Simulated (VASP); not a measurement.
# Al3BP4 (P-4m2) in VASP: single point with PBE

Aim: the single point of Al3BP4 with PBE.

Everything below comes from runs of VASP 6.6.1. Logs are shortened: lines on timing, memory, paths and dates and some standing lists are left out, and cuts for length are marked.

## (1) The cell of the first run

It takes space group P-4m2 (No. 115, tetragonal). Conventional cell: a = 3.688 Å, b = 3.688 Å, c = 10.817 Å, α = 90.00°, β = 90.00°, γ = 90.00°. Al (site symmetry 2mm) has 4 P at 2.34 to 2.36 Å within 3.1 Å. Al (site symmetry -4m2) has 4 P at 2.34 Å within 3.1 Å. Within 2.8 Å of B (site symmetry -4m2) lie 4 P at 2.13 Å. P (site symmetry 2mm) has 2 B at 2.13 Å and 2 Al at 2.36 Å within 2.8 Å. Within 3.1 Å of P (site symmetry 2mm) lie 4 Al at 2.34 Å.

## (2) Single point, PBE

INCAR reads:

```
PREC = Accurate ; ENCUT = 500
EDIFF = 1E-6 ; ISMEAR = 0
SIGMA = 0.1 ; LREAL = False
LASPH = True ; NELM = 120
ALGO = Normal ; ISIF = 2
LWAVE = False ; LCHARG = False
GGA = PE ; NBANDS = 26
GGA_COMPAT = False
```

KPOINTS reads:

```
regular mesh
0
Gamma
  6 6 2
```

POSCAR reads:

```
Al3BP4
1.0
    3.6877725614      0.0000000000      0.0000000000
    0.0000000000      3.6877725614      0.0000000000
    0.0000000000      0.0000000000     10.8165269260
Al B P
3 1 4
Direct
    0.5000000000      0.5000000000      0.7661502057
    0.0000000000      0.0000000000      0.5000000000
    0.5000000000      0.5000000000      0.2338497943
    0.0000000000      0.0000000000      0.0000000000
    0.0000000000      0.5000000000      0.0983874301
    0.5000000000      0.0000000000      0.9016125699
    0.0000000000      0.5000000000      0.6332046136
    0.5000000000      0.0000000000      0.3667953864
```

Potentials or basis: VASP PAW PBE potentials, release 64 (Al, B, P).

The run is started by

```console
> cat potpaw_PBE.64/Al/POTCAR potpaw_PBE.64/B/POTCAR potpaw_PBE.64/P/POTCAR > POTCAR
> mpirun -np 1 vasp_std > vasp.out
```

OUTCAR:

```text
PREC = Accurate
   ENCUT = 500
   EDIFF = 1E-6
   ISMEAR = 0
   LREAL = False
   LASPH = True
   NELM = 120
   ISIF = 2
   GGA = PE

 ion  position               nearest neighbor table
   1  0.500  0.500  0.766-   7 2.34   7 2.34   6 2.36   6 2.36
   2  0.000  0.000  0.500-   7 2.34   8 2.34   7 2.34   8 2.34
   3  0.500  0.500  0.234-   8 2.34   8 2.34   5 2.36   5 2.36
   4  0.000  0.000  0.000-   5 2.13   6 2.13   5 2.13   6 2.13
   5  0.000  0.500  0.098-   4 2.13   4 2.13   3 2.36   3 2.36
   6  0.500  0.000  0.902-   4 2.13   4 2.13   1 2.36   1 2.36
   7  0.000  0.500  0.633-   1 2.34   1 2.34   2 2.34   2 2.34
   8  0.500  0.000  0.367-   3 2.34   3 2.34   2 2.34   2 2.34

  LATTYP: Found a simple tetragonal cell.
 ALAT       =     3.6877725614
 C/A-ratio  =     2.9330786392

  Lattice vectors:

 A1 = (   3.6877725614,   0.0000000000,   0.0000000000)
 A2 = (   0.0000000000,   3.6877725614,   0.0000000000)
 A3 = (   0.0000000000,   0.0000000000,  10.8165269260)

Analysis of symmetry for initial positions (statically):
=====================================================================
 Subroutine PRICEL returns:
 Original cell was already a primitive cell.

 Routine SETGRP: Setting up the symmetry group for a
 simple tetragonal supercell.

 Subroutine GETGRP returns: Found  8 space group operations
 (whereof  8 operations were pure point group operations)
 out of a pool of 16 trial point group operations.

The static configuration has the point symmetry D_2d.

Analysis of symmetry for dynamics (positions and initial velocities):
=====================================================================
 Subroutine PRICEL returns:
 Original cell was already a primitive cell.

 Routine SETGRP: Setting up the symmetry group for a
 simple tetragonal supercell.

 Subroutine GETGRP returns: Found  8 space group operations
 (whereof  8 operations were pure point group operations)
 out of a pool of 16 trial point group operations.

The dynamic configuration has the point symmetry D_2d.

 Subroutine INISYM returns: Found  8 space group operations
 (whereof  8 operations are pure point group operations),
 and found     1 'primitive' translations

----------------------------------------------------------------------------------------

                                     Primitive cell

  volume of cell :     147.1012

  direct lattice vectors                    reciprocal lattice vectors
     3.687772561  0.000000000  0.000000000     0.271166397  0.000000000  0.000000000
     0.000000000  3.687772561  0.000000000     0.000000000  0.271166397  0.000000000
     0.000000000  0.000000000 10.816526926     0.000000000  0.000000000  0.092451117

  length of vectors
     3.687772561  3.687772561 10.816526926     0.271166397  0.271166397  0.092451117

  position of ions in fractional coordinates (direct lattice)
     0.500000000  0.500000000  0.766150206
     0.000000000  0.000000000  0.500000000
     0.500000000  0.500000000  0.233849794
     0.000000000  0.000000000  0.000000000
     0.000000000  0.500000000  0.098387430
     0.500000000  0.000000000  0.901612570
     0.000000000  0.500000000  0.633204614
     0.500000000  0.000000000  0.366795386

  ion indices of the primitive-cell ions
   primitive index   ion index
                 1           1
                 2           2
                 3           3
                 4           4
                 5           5
                 6           6
                 7           7
                 8           8

----------------------------------------------------------------------------------------

 KPOINTS: regular mesh

Automatic generation of k-mesh.
 Grid dimensions read from file:
 generate k-points for:    6    6    2

 Generating k-lattice:

  Cartesian coordinates                     Fractional coordinates (reciprocal lattice)
     0.045194400  0.000000000  0.000000000     0.166666667  0.000000000  0.000000000
     0.000000000  0.045194400  0.000000000     0.000000000  0.166666667  0.000000000
     0.000000000  0.000000000  0.046225559     0.000000000  0.000000000  0.500000000

  Length of vectors
     0.045194400  0.045194400  0.046225559

  Shift w.r.t. Gamma in fractional coordinates (k-lattice)
     0.000000000  0.000000000  0.000000000

 Subroutine IBZKPT returns following result:
 ===========================================

 Found     20 irreducible k-points:

 Following reciprocal coordinates:
            Coordinates               Weight
  0.000000  0.000000  0.000000      1.000000
  0.166667  0.000000  0.000000      4.000000
  0.333333  0.000000  0.000000      4.000000
  0.500000  0.000000  0.000000      2.000000
  0.166667  0.166667  0.000000      4.000000
  0.333333  0.166667  0.000000      8.000000
[... 12 lines left out ...]
  0.500000  0.333333  0.500000      4.000000
  0.500000  0.500000  0.500000      1.000000
   k-points           NKPTS =     20   k-points in BZ     NKDIM =     20   number of bands    NBANDS=     26
   number of dos      NEDOS =    301   number of ions     NIONS =      8
   total plane-waves  NPLWV =  62720
   dimension x,y,z NGX =    28 NGY =   28 NGZ =   80
   dimension x,y,z NGXF=    56 NGYF=   56 NGZF=  160
   ions per type =               3   1   4
   NGX,Y,Z   is equivalent  to a cutoff of  12.62, 12.62, 12.30 a.u.
   NGXF,Y,Z  is equivalent  to a cutoff of  25.24, 25.24, 24.59 a.u.
 SYSTEM =  unknown system
   PREC   = accura    normal or accurate (medium, high low for compatibility)
   ISTART =      0    job   : 0-new  1-cont  2-samecut
   ICHARG =      2    charge: 1-file 2-atom 10-const
   ISPIN  =      1    spin polarized calculation?
   LNONCOLLINEAR =      F non collinear calculations
   LSORBIT =      F    spin-orbit coupling
   LASPH  =      T    aspherical Exc in radial PAW
   ENCUT  =  500.0 eV  36.75 Ry    6.06 a.u.   6.72  6.72 19.72*2*pi/ulx,y,z
   NELM   =    120;   NELMIN=  2; NELMDL= -5     # of ELM steps
   EDIFF  = 0.1E-05   stopping-criterion for ELM
   LREAL  =      F    real-space projection
   EDIFFG = 0.1E-04   stopping-criterion for IOM
   NSW    =      0    number of steps for IOM
   IBRION =     -1    ionic relax: 0-MD 1-quasi-New 2-CG
   NFREE  =      0    steps in history (QN), initial steepest desc. (CG)
   ISIF   =      2    stress and relaxation
   ISYM   =      2    0-nonsym 1-usesym 2-fastsym
   POTIM  = 0.5000    time-step for ionic-motion
   TEBEG  =    0.0;   TEEND  =   0.0 temperature during run
   PSTRESS=    0.0 pullay stress
   NELECT =      32.0000    total number of electrons
   NUPDOWN=      -1.0000    fix difference up-down
   EMIN   =  10.00;   EMAX   =-10.00  energy-range for DOS
   EFERMI =   0.00;   METHOD = LEGACY
   ISMEAR =     0;   SIGMA  =   0.10  broadening in eV -4-tet -1-fermi 0-gaus
   EFERMI_NEDOS =   21; number of points for ismear=-14 and -15
   IALGO  =     38    algorithm
   IMIX   =      4    mixing-type and parameters
     AMIX     =   0.40;   BMIX     =  1.00
     AMIX_MAG =   1.60;   BMIX_MAG =  1.00
  volume/ion in A,a.u.               =      18.39       124.09
  Fermi-wavevector in a.u.,A,eV,Ry     =   0.984584  1.860594 13.189566  0.969406
  Thomas-Fermi vector in A             =   2.115828
   LORBIT       =      0    0 simple, 1 ext, 2 COOP (PROOUT), +10 PAW based schemes
   GGA     = PE    functional components
   LHFCALC =     F    Hartree Fock is set to
   AEXX    =    0.0000 exact exchange contribution
   IVDW    =     0    specifies the selected vdW correction
   LEPSILON=     F    determine dielectric tensor
   LRPA    =     F    only Hartree local field effects (RPA)
 non-spin polarized calculation
 Gauss-broadening in eV      SIGMA  =   0.10
  energy-cutoff  :      500.00
  volume of cell :      147.10
 maximum number of plane-waves:      3768
 NGX is ok and might be reduce to    28

 number of electron      32.0000003 magnetization

 Free energy of the ion-electron system (eV)
  ---------------------------------------------------
  ext. energy  EPLUGINS =         0.00000000
  ---------------------------------------------------
  free energy    TOTEN  =       -42.57199481 eV

  energy without entropy =      -42.57199481  energy(sigma->0) =      -42.57199481

 E-fermi :   5.6753     XC(G=0):  -9.4820

 val. band max:        5.2475007268   @ k =   0.0000   0.0000   0.0000
 cond. band min:       6.2003386415   @ k =   0.0000   0.0000   0.0000
 fundamental gap:      0.9528379147
 Fermi energy:         5.6752513334

 k-point     1 :       0.0000    0.0000    0.0000
  band No.  band energies     occupation
      1      -7.4634      2.00000
      2      -6.3220      2.00000
      3      -5.9091      2.00000
      4      -4.4279      2.00000
      5      -1.0615      2.00000
      6       1.5951      2.00000
[... 18 lines left out ...]
     25       9.2544      0.00000
     26       9.5597      0.00000

 k-point     2 :       0.1667    0.0000    0.0000
  band No.  band energies     occupation
      1      -7.2317      2.00000
      2      -6.1198      2.00000
      3      -5.7287      2.00000
      4      -4.4097      2.00000
      5      -0.9297      2.00000
      6       0.4806      2.00000
[... 18 lines left out ...]
     25       9.9970      0.00000
     26      10.4265      0.00000

 k-point     3 :       0.3333    0.0000    0.0000
  band No.  band energies     occupation
      1      -6.5737      2.00000
      2      -5.5980      2.00000
      3      -5.3209      2.00000
      4      -4.6395      2.00000
      5      -1.1088      2.00000
      6      -0.3152      2.00000
[... 18 lines left out ...]
     25      10.5640      0.00000
     26      10.7872      0.00000

 k-point     4 :       0.5000    0.0000    0.0000
  band No.  band energies     occupation
      1      -5.8139      2.00000
      2      -5.4120      2.00000
      3      -5.0980      2.00000
      4      -5.0783      2.00000
      5      -1.4315      2.00000
      6      -1.0117      2.00000
[... 18 lines left out ...]
     25      10.4080      0.00000
     26      11.0858      0.00000

 k-point     5 :       0.1667    0.1667    0.0000
  band No.  band energies     occupation
      1      -7.0017      2.00000
      2      -5.9194      2.00000
      3      -5.5501      2.00000
      4      -4.3673      2.00000
      5      -0.8420      2.00000
      6       0.5324      2.00000
[... 18 lines left out ...]
     25      10.4773      0.00000
     26      10.7803      0.00000

 k-point     6 :       0.3333    0.1667    0.0000
  band No.  band energies     occupation
      1      -6.3503      2.00000
      2      -5.4035      2.00000
      3      -5.1475      2.00000
      4      -4.5169      2.00000
      5      -1.1026      2.00000
      6      -0.2039      2.00000
[... 311 lines left out ...]
 k-point    17 :       0.5000    0.1667    0.5000
  band No.  band energies     occupation
      1      -5.5936      2.00000
      2      -5.2227      2.00000
      3      -4.9258      2.00000
      4      -4.9182      2.00000
      5      -1.3067      2.00000
      6      -0.4813      2.00000
[... 18 lines left out ...]
     25      10.8301      0.00000
     26      11.0861      0.00000

 k-point    18 :       0.3333    0.3333    0.5000
  band No.  band energies     occupation
      1      -5.7069      2.00000
      2      -5.0585      2.00000
      3      -4.5113      2.00000
      4      -4.4672      2.00000
      5      -1.5197      2.00000
      6      -0.1746      2.00000
[... 18 lines left out ...]
     25      11.1101      0.00000
     26      11.1273      0.00000

 k-point    19 :       0.5000    0.3333    0.5000
  band No.  band energies     occupation
      1      -5.0105      2.00000
      2      -4.8003      2.00000
      3      -4.4876      2.00000
      4      -4.4844      2.00000
      5      -1.8482      2.00000
      6      -0.0768      2.00000
[... 18 lines left out ...]
     25      11.4749      0.00000
     26      12.1084      0.00000

 k-point    20 :       0.5000    0.5000    0.5000
  band No.  band energies     occupation
      1      -4.5334      2.00000
      2      -4.5334      2.00000
      3      -4.2066      2.00000
      4      -4.2066      2.00000
      5      -2.4791      2.00000
      6      -0.3061      2.00000
[... 18 lines left out ...]
     25      12.8507      0.00000
     26      12.8523      0.00000

------------------------ aborting loop because EDIFF is reached ----------------------------------------

  FORCE on cell =-STRESS in cart. coord.  units (eV):
  Direction    XX          YY          ZZ          XY          YZ          ZX
  --------------------------------------------------------------------------------------
  -------------------------------------------------------------------------------------
  Total        0.1307191      0.1307191      0.2044261      0.0000000     -0.0000000      0.0000000
  in kB        1.4237498      1.4237498      2.2265414      0.0000000     -0.0000000      0.0000000
  external PRESSURE =       1.6913470 kB  Pullay stress =       0.0000000 kB

 VOLUME and BASIS-vectors are now :
 -----------------------------------------------------------------------------
  energy-cutoff  :      500.00
  volume of cell :      147.10
      direct lattice vectors                 reciprocal lattice vectors
     3.687772561  0.000000000  0.000000000     0.271166397  0.000000000  0.000000000
     0.000000000  3.687772561  0.000000000     0.000000000  0.271166397  0.000000000
     0.000000000  0.000000000 10.816526926     0.000000000  0.000000000  0.092451117

 POSITION                                       TOTAL-FORCE (eV/Angst)
 -----------------------------------------------------------------------------------
      1.84389      1.84389      8.28708        -0.000000     -0.000000      0.025035
      0.00000      0.00000      5.40826        -0.000000     -0.000000      0.000000
      1.84389      1.84389      2.52944         0.000000      0.000000     -0.025035
      0.00000      0.00000      0.00000        -0.000000     -0.000000      0.000000
      0.00000      1.84389      1.06421        -0.000000     -0.000000      0.049698
      1.84389      0.00000      9.75232        -0.000000     -0.000000     -0.049698
      0.00000      1.84389      6.84907         0.000000      0.000000      0.000413
      1.84389      0.00000      3.96745        -0.000000     -0.000000     -0.000413
 -----------------------------------------------------------------------------------
    total drift:                               -0.000000     -0.000000     -0.000000

  FREE ENERGIE OF THE ION-ELECTRON SYSTEM (eV)
  ---------------------------------------------------
  free  energy   TOTEN  =       -42.5719948074 eV

  energy  without entropy=      -42.5719948074  energy(sigma->0) =      -42.57199481
```

It took 54 s on 1 thread of Intel Xeon 8481C, shared host; peak memory 0.26 GiB.

What came out:

```
Free energy            : -42.5720 eV
Pressure               : 0.2 GPa
Largest force          : 0.050 eV/Å
Band gap on the k mesh : 0.95 eV
```

Forces on the atoms (eV/Å):
```
Al   0.000  0.000  0.025
Al   0.000  0.000  0.000
Al   0.000  0.000 -0.025
B    0.000  0.000  0.000
P    0.000  0.000  0.050
P    0.000  0.000 -0.050
P    0.000  0.000  0.000
P    0.000  0.000  0.000
```

Levels at points of the mesh, in eV from the valence-band top:
```
           k point  band 12  band 13  band 14  band 15  band 16  band 17  band 18  band 19  band 20  band 21
(0.00, 0.00, 0.00)    -1.17    -1.17    -0.29     0.00     0.00     0.95     1.21     2.14     2.88     3.51
(0.50, 0.00, 0.00)    -1.29    -1.25    -0.77    -0.72    -0.67     1.46     2.70     3.20     3.92     4.26
(0.50, 0.50, 0.00)    -3.57    -2.92    -2.78    -2.78    -2.47     1.21     1.21     1.86     1.95     4.31
(0.00, 0.00, 0.50)    -1.22    -0.80    -0.80    -0.29    -0.29     1.01     1.24     2.13     3.06     3.15
(0.50, 0.00, 0.50)    -2.16    -2.01    -0.74    -0.72    -0.70     1.80     3.38     3.47     3.85     4.15
(0.50, 0.50, 0.50)    -3.39    -3.24    -3.01    -3.01    -2.92     1.93     1.93     2.79     2.81     2.81
```

A k mesh can miss the band edges.
